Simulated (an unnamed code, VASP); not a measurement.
Two plane-wave programs on CdSe

```xyz
2
Lattice="0.0000 2.9740 2.9740 2.9740 0.0000 2.9740 2.9740 2.9740 0.0000" Properties=species:S:1:pos:R:3 pbc="T T T"
Cd    0.0000    0.0000    0.0000
Se    1.4870    1.4870    1.4870
```

Alike in both runs: task single point; functional LDA; k mesh 10 × 10 × 10; no spin polarisation.

|  | VASP | unnamed code |
| --- | --- | --- |
| version | VASP 6.6.1 | unnamed code |
| potentials or method | VASP PAW LDA potentials, release 64 (Cd, Se) | scalar-relativistic, plane waves, PAW |
| plane-wave cutoff (eV) | 500 | 420 |
| occupations | gaussian, width 0.01 eV | fixed |
| valence electrons in the cell | 18 | 36 |

VASP gave:

```
gap on the k mesh at the Fermi level (eV) : 0.50
least direct gap on the mesh (eV)         : 0.50
pressure (GPa)                            : 2.4
```

Q: What did the unnamed code give for the same quantities?

A: gap on the k mesh at the Fermi level (eV): 0.47; least direct gap on the mesh (eV): 0.47; pressure (GPa): 1.9.

The unnamed code warns that its potentials were made for another functional, while VASP's fit it. LDA's correlation is that of Perdew and Zunger in VASP and of Perdew and Wang (1992) in the unnamed code. VASP's potentials hold 18 valence electrons a cell and the unnamed code's 36, so a difference there can come from the potentials and not from the codes.

How long it took:

|  | VASP | unnamed code |
| --- | --- | --- |
| wall time | not given | 1.6 s |
| run on | 1 core | 4 threads |
| processor | Intel Xeon 8259CL | Intel Xeon Platinum 8488C (Sapphire Rapids) |
| launch command | `mpirun -np 1 vasp_std > vasp.out` | `dft run input.yaml --threads 4 --pin off --max-ram 10240MiB --backend cpu --events-out ev --progress --plain --runs-dir out` |

Each time is that of a single run on a host shared with other jobs, which can slow it. A run may also have computed things that aren't shown. The unnamed code was a development build. These times show the scale of the cost.
